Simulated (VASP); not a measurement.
# Sc4As3 (P6/mmm) in VASP: single point with PBE

Aim: the single point of Sc4As3 with PBE.

Everything below comes from runs of VASP 6.6.1. Logs are shortened: lines on timing, memory, paths and dates and some standing lists are left out, and cuts for length are marked.

### Step 1. The cell of the first run

It takes space group P6/mmm (No. 191, hexagonal). The conventional cell has a = 4.770 Å, b = 4.770 Å, c = 8.269 Å, α = 90.00°, β = 90.00°, γ = 120.00°. Sc (site symmetry -6m2) has 3 Sc at 2.75 Å and 3 As at 2.75 Å within 3.6 Å. Within 3.6 Å of Sc (site symmetry -6m2) lie 3 Sc at 2.75 Å and 6 As at 3.04 Å. Within 3.4 Å of As (site symmetry 6mm) lie 2 As at 2.60 to 2.84 Å and 6 Sc at 3.04 Å. As (site symmetry 6/mmm) has 6 Sc at 2.75 Å and 2 As at 2.84 Å within 3.6 Å.

The cell was generated, and may not be a known phase.

### Step 2. Single point, PBE

Contents of INCAR:

```
PREC     = Accurate       # precision mode
ENCUT    = 500            # plane-wave cutoff, eV
EDIFF    = 1E-6           # SCF threshold, eV
ISMEAR   = 0              # smearing method
SIGMA    = 0.2            # smearing width, eV
LREAL    = False          # projectors in reciprocal space
LASPH    = True           # aspherical terms in the spheres
NELM     = 120            # most SCF steps
ALGO     = Normal         # electronic algorithm
ISIF     = 2              # what is computed and relaxed
LWAVE    = False          # write WAVECAR
LCHARG   = False          # write CHGCAR
GGA      = PE             # functional
NBANDS   = 38             # bands
GGA_COMPAT= False
```

Contents of KPOINTS:

```
Automatic mesh
0
Gamma
  4 4 3
```

Contents of POSCAR:

```
Sc4As3
1.0
    4.7702421563      0.0000000029      0.0000000000
   -2.3851210807      4.1311508881      0.0000000000
    0.0000000000      0.0000000000      8.2689308184
Sc As
4 3
Direct
    0.3333333333      0.6666666667      0.5000000000
    0.6666666667      0.3333333333      0.5000000000
    0.3333333333      0.6666666667      0.0000000000
    0.6666666667      0.3333333333      0.0000000000
    0.0000000000      0.0000000000      0.1569423705
    0.0000000000      0.0000000000      0.8430576295
    0.0000000000      0.0000000000      0.5000000000
```

Potentials or basis: VASP PAW PBE potentials, release 64 (Sc_sv, As).

Run with:

```sh
cat potpaw_PBE.64/Sc_sv/POTCAR potpaw_PBE.64/As/POTCAR > POTCAR
mpirun -np 1 vasp_std > vasp.out
```

OUTCAR:

```text
PREC = Accurate
   ENCUT = 500
   EDIFF = 1E-6
   ISMEAR = 0
   LREAL = False
   LASPH = True
   NELM = 120
   ISIF = 2
   GGA = PE

 ion  position               nearest neighbor table
   1  0.333  0.667  0.500-   2 2.75   2 2.75   7 2.75   7 2.75   7 2.75   2 2.75
   2  0.667  0.333  0.500-   1 2.75   1 2.75   7 2.75   7 2.75   7 2.75   1 2.75
   3  0.333  0.667  0.000-   4 2.75   4 2.75   4 2.75   6 3.04   5 3.04   6 3.04   5 3.04   6 3.04
                             5 3.04
   4  0.667  0.333  0.000-   3 2.75   3 2.75   3 2.75   6 3.04   5 3.04   5 3.04   6 3.04   5 3.04
                             6 3.04
   5  0.000  0.000  0.157-   6 2.60   7 2.84   3 3.04   4 3.04   4 3.04   3 3.04   4 3.04   3 3.04

   6  0.000  0.000  0.843-   5 2.60   7 2.84   3 3.04   4 3.04   4 3.04   3 3.04   4 3.04   3 3.04

   7  0.000  0.000  0.500-   1 2.75   2 2.75   2 2.75   1 2.75   2 2.75   1 2.75   5 2.84   6 2.84

  LATTYP: Found a hexagonal cell.
 ALAT       =     4.7702421563
 C/A-ratio  =     1.7334404727

  Lattice vectors:

 A1 = (   4.7702421563,   0.0000000029,   0.0000000000)
 A2 = (  -2.3851210807,   4.1311508881,   0.0000000000)
 A3 = (   0.0000000000,   0.0000000000,   8.2689308184)

Analysis of symmetry for initial positions (statically):
=====================================================================
 Subroutine PRICEL returns:
 Original cell was already a primitive cell.

 Routine SETGRP: Setting up the symmetry group for a
 hexagonal supercell.

 Subroutine GETGRP returns: Found 24 space group operations
 (whereof 24 operations were pure point group operations)
 out of a pool of 24 trial point group operations.

The static configuration has the point symmetry D_6h.

Analysis of symmetry for dynamics (positions and initial velocities):
=====================================================================
 Subroutine PRICEL returns:
 Original cell was already a primitive cell.

 Routine SETGRP: Setting up the symmetry group for a
 hexagonal supercell.

 Subroutine GETGRP returns: Found 24 space group operations
 (whereof 24 operations were pure point group operations)
 out of a pool of 24 trial point group operations.

The dynamic configuration has the point symmetry D_6h.

 Subroutine INISYM returns: Found 24 space group operations
 (whereof 24 operations are pure point group operations),
 and found     1 'primitive' translations

----------------------------------------------------------------------------------------

                                     Primitive cell

  volume of cell :     162.9524

  direct lattice vectors                    reciprocal lattice vectors
     4.770242156  0.000000003  0.000000000     0.209632963  0.121031648  0.000000000
    -2.385121081  4.131150888  0.000000000    -0.000000000  0.242063296  0.000000000
     0.000000000  0.000000000  8.268930818     0.000000000  0.000000000  0.120934619

  length of vectors
     4.770242156  4.770242156  8.268930818     0.242063296  0.242063296  0.120934619

  position of ions in fractional coordinates (direct lattice)
     0.333333333  0.666666667  0.500000000
     0.666666667  0.333333333  0.500000000
     0.333333333  0.666666667  0.000000000
     0.666666667  0.333333333  0.000000000
     0.000000000  0.000000000  0.156942370
     0.000000000  0.000000000  0.843057630
     0.000000000  0.000000000  0.500000000

  ion indices of the primitive-cell ions
   primitive index   ion index
                 1           1
                 2           2
                 3           3
                 4           4
                 5           5
                 6           6
                 7           7

----------------------------------------------------------------------------------------

 KPOINTS: Automatic mesh

Automatic generation of k-mesh.
 Grid dimensions read from file:
 generate k-points for:    4    4    3

 Generating k-lattice:

  Cartesian coordinates                     Fractional coordinates (reciprocal lattice)
     0.052408241  0.030257912  0.000000000     0.250000000  0.000000000  0.000000000
    -0.000000000  0.060515824  0.000000000     0.000000000  0.250000000  0.000000000
     0.000000000  0.000000000  0.040311540     0.000000000  0.000000000  0.333333333

  Length of vectors
     0.060515824  0.060515824  0.040311540

  Shift w.r.t. Gamma in fractional coordinates (k-lattice)
     0.000000000  0.000000000  0.000000000

 Subroutine IBZKPT returns following result:
 ===========================================

 Found      8 irreducible k-points:

 Following reciprocal coordinates:
            Coordinates               Weight
  0.000000  0.000000  0.000000      1.000000
  0.250000  0.000000  0.000000      6.000000
  0.500000  0.000000  0.000000      3.000000
  0.250000  0.250000  0.000000      6.000000
  0.000000  0.000000  0.333333      2.000000
  0.250000  0.000000  0.333333     12.000000
  0.500000  0.000000  0.333333      6.000000
  0.250000  0.250000  0.333333     12.000000
   k-points           NKPTS =      8   k-points in BZ     NKDIM =      8   number of bands    NBANDS=     38
   number of dos      NEDOS =    301   number of ions     NIONS =      7
   total plane-waves  NPLWV =  77760
   dimension x,y,z NGX =    36 NGY =   36 NGZ =   60
   dimension x,y,z NGXF=    72 NGYF=   72 NGZF=  120
   ions per type =               4   3
   NGX,Y,Z   is equivalent  to a cutoff of  12.55, 12.55, 12.06 a.u.
   NGXF,Y,Z  is equivalent  to a cutoff of  25.09, 25.09, 24.13 a.u.
 SYSTEM =  unknown system
   PREC   = accura    normal or accurate (medium, high low for compatibility)
   ISTART =      0    job   : 0-new  1-cont  2-samecut
   ICHARG =      2    charge: 1-file 2-atom 10-const
   ISPIN  =      1    spin polarized calculation?
   LNONCOLLINEAR =      F non collinear calculations
   LSORBIT =      F    spin-orbit coupling
   LASPH  =      T    aspherical Exc in radial PAW
   ENCUT  =  500.0 eV  36.75 Ry    6.06 a.u.   8.70  8.70 15.08*2*pi/ulx,y,z
   NELM   =    120;   NELMIN=  2; NELMDL= -5     # of ELM steps
   EDIFF  = 0.1E-05   stopping-criterion for ELM
   LREAL  =      F    real-space projection
   EDIFFG = 0.1E-04   stopping-criterion for IOM
   NSW    =      0    number of steps for IOM
   IBRION =     -1    ionic relax: 0-MD 1-quasi-New 2-CG
   NFREE  =      0    steps in history (QN), initial steepest desc. (CG)
   ISIF   =      2    stress and relaxation
   ISYM   =      2    0-nonsym 1-usesym 2-fastsym
   POTIM  = 0.5000    time-step for ionic-motion
   TEBEG  =    0.0;   TEEND  =   0.0 temperature during run
   PSTRESS=    0.0 pullay stress
   NELECT =      59.0000    total number of electrons
   NUPDOWN=      -1.0000    fix difference up-down
   EMIN   =  10.00;   EMAX   =-10.00  energy-range for DOS
   EFERMI =   0.00;   METHOD = LEGACY
   ISMEAR =     0;   SIGMA  =   0.20  broadening in eV -4-tet -1-fermi 0-gaus
   EFERMI_NEDOS =   21; number of points for ismear=-14 and -15
   IALGO  =     38    algorithm
   IMIX   =      4    mixing-type and parameters
     AMIX     =   0.40;   BMIX     =  1.00
     AMIX_MAG =   1.60;   BMIX_MAG =  1.00
  volume/ion in A,a.u.               =      23.28       157.09
  Fermi-wavevector in a.u.,A,eV,Ry     =   1.166824  2.204977 18.524025  1.361477
  Thomas-Fermi vector in A             =   2.303332
   LORBIT       =      0    0 simple, 1 ext, 2 COOP (PROOUT), +10 PAW based schemes
   GGA     = PE    functional components
   LHFCALC =     F    Hartree Fock is set to
   AEXX    =    0.0000 exact exchange contribution
   IVDW    =     0    specifies the selected vdW correction
   LEPSILON=     F    determine dielectric tensor
   LRPA    =     F    only Hartree local field effects (RPA)
 non-spin polarized calculation
 Gauss-broadening in eV      SIGMA  =   0.20
  energy-cutoff  :      500.00
  volume of cell :      162.95
 maximum number of plane-waves:      4160
 NGX is ok and might be reduce to    36

 number of electron      58.9999977 magnetization

 Free energy of the ion-electron system (eV)
  ---------------------------------------------------
  ext. energy  EPLUGINS =         0.00000000
  ---------------------------------------------------
  free energy    TOTEN  =       -39.23146879 eV

  energy without entropy =      -39.07411540  energy(sigma->0) =      -39.15279209

 E-fermi :   4.6304     XC(G=0):  -9.7560

 val. band max:        4.5910533724   @ k =   0.2500   0.0000   0.3333
 cond. band min:       4.6615904717   @ k =   0.0000   0.0000   0.3333
 fundamental gap:      0.0705370993
 Fermi energy:         4.6304064724

 k-point     1 :       0.0000    0.0000    0.0000
  band No.  band energies     occupation
      1     -45.2369      2.00000
      2     -45.1298      2.00000
      3     -45.0272      2.00000
      4     -44.9229      2.00000
      5     -24.1313      2.00000
      6     -24.1313      2.00000
[... 30 lines left out ...]
     37       5.6715      0.00000
     38       6.0672      0.00000

 k-point     2 :       0.2500    0.0000    0.0000
  band No.  band energies     occupation
      1     -45.2106      2.00000
      2     -45.1038      2.00000
      3     -45.0542      2.00000
      4     -44.9496      2.00000
      5     -24.1673      2.00000
      6     -24.0777      2.00000
[... 30 lines left out ...]
     37       5.9377      0.00000
     38       6.3515      0.00000

 k-point     3 :       0.5000    0.0000    0.0000
  band No.  band energies     occupation
      1     -45.1677      2.00000
      2     -45.0976      2.00000
      3     -45.0615      2.00000
      4     -44.9925      2.00000
      5     -24.1998      2.00000
      6     -24.0663      2.00000
[... 30 lines left out ...]
     37       6.6857      0.00000
     38       6.8321      0.00000

 k-point     4 :       0.2500    0.2500    0.0000
  band No.  band energies     occupation
      1     -45.1676      2.00000
      2     -45.0977      2.00000
      3     -45.0615      2.00000
      4     -44.9925      2.00000
      5     -24.2236      2.00000
      6     -24.0873      2.00000
[... 30 lines left out ...]
     37       5.7119      0.00000
     38       5.9875      0.00000

 k-point     5 :       0.0000    0.0000    0.3333
  band No.  band energies     occupation
      1     -45.2370      2.00000
      2     -45.1298      2.00000
      3     -45.0272      2.00000
      4     -44.9229      2.00000
      5     -24.1312      2.00000
      6     -24.1312      2.00000
[... 30 lines left out ...]
     37       5.6780      0.00000
     38       5.6780      0.00000

 k-point     6 :       0.2500    0.0000    0.3333
  band No.  band energies     occupation
      1     -45.2106      2.00000
      2     -45.1038      2.00000
      3     -45.0542      2.00000
      4     -44.9496      2.00000
      5     -24.1673      2.00000
      6     -24.0777      2.00000
[... 30 lines left out ...]
     37       6.1400      0.00000
     38       6.2142      0.00000

 k-point     7 :       0.5000    0.0000    0.3333
  band No.  band energies     occupation
      1     -45.1677      2.00000
      2     -45.0976      2.00000
      3     -45.0615      2.00000
      4     -44.9926      2.00000
      5     -24.1998      2.00000
      6     -24.0663      2.00000
[... 30 lines left out ...]
     37       6.3508      0.00000
     38       6.4624      0.00000

 k-point     8 :       0.2500    0.2500    0.3333
  band No.  band energies     occupation
      1     -45.1676      2.00000
      2     -45.0977      2.00000
      3     -45.0615      2.00000
      4     -44.9925      2.00000
      5     -24.2236      2.00000
      6     -24.0873      2.00000
[... 30 lines left out ...]
     37       5.8348      0.00000
     38       6.0258      0.00000

------------------------ aborting loop because EDIFF is reached ----------------------------------------

  FORCE on cell =-STRESS in cart. coord.  units (eV):
  Direction    XX          YY          ZZ          XY          YZ          ZX
  --------------------------------------------------------------------------------------
  -------------------------------------------------------------------------------------
  Total        0.1935338      0.1935338      0.2664256     -0.0000000     -0.0000000      0.0000000
  in kB        1.9028593      1.9028593      2.6195441     -0.0000000     -0.0000000      0.0000000
  external PRESSURE =       2.1417542 kB  Pullay stress =       0.0000000 kB

 VOLUME and BASIS-vectors are now :
 -----------------------------------------------------------------------------
  energy-cutoff  :      500.00
  volume of cell :      162.95
      direct lattice vectors                 reciprocal lattice vectors
     4.770242156  0.000000003  0.000000000     0.209632963  0.121031648  0.000000000
    -2.385121081  4.131150888  0.000000000    -0.000000000  0.242063296  0.000000000
     0.000000000  0.000000000  8.268930818     0.000000000  0.000000000  0.120934619

 POSITION                                       TOTAL-FORCE (eV/Angst)
 -----------------------------------------------------------------------------------
     -0.00000      2.75410      4.13447        -0.000000      0.000000      0.000000
      2.38512      1.37705      4.13447         0.000000     -0.000000      0.000000
     -0.00000      2.75410      0.00000         0.000000     -0.000000      0.000000
      2.38512      1.37705      0.00000        -0.000000      0.000000      0.000000
      0.00000      0.00000      1.29775        -0.000000     -0.000000      0.029164
      0.00000      0.00000      6.97119        -0.000000     -0.000000     -0.029164
      0.00000      0.00000      4.13447        -0.000000     -0.000000      0.000000
 -----------------------------------------------------------------------------------
    total drift:                                0.000000      0.000000      0.000000

  FREE ENERGIE OF THE ION-ELECTRON SYSTEM (eV)
  ---------------------------------------------------
  free  energy   TOTEN  =       -39.2314687869 eV

  energy  without entropy=      -39.0741154018  energy(sigma->0) =      -39.15279209
```

Run time: 58 s. Hardware: 1 thread of Intel Xeon 8481C, shared host; peak memory 0.27 GiB.

What came out:

* Free energy: -39.2315 eV
* Pressure: 0.2 GPa
* Largest force: 0.029 eV/Å
* Band gap on the k mesh: zero (an odd number of electrons rules out a gap without spin polarisation)

Forces in eV/Å, atoms in the order of the input:
```
Sc   0.000  0.000  0.000
Sc   0.000  0.000  0.000
Sc   0.000  0.000  0.000
Sc   0.000  0.000  0.000
As   0.000  0.000  0.029
As   0.000  0.000 -0.029
As   0.000  0.000  0.000
```

Caveat: the k points lie up to 0.38 Å⁻¹ apart, too coarse for converged energies and pressures of a metal; an odd number of electrons without spin polarisation forces a metal; a magnetic or distorted state may lie lower.

The gap in the log of VASP goes by the Fermi energy; the results here count the filled bands.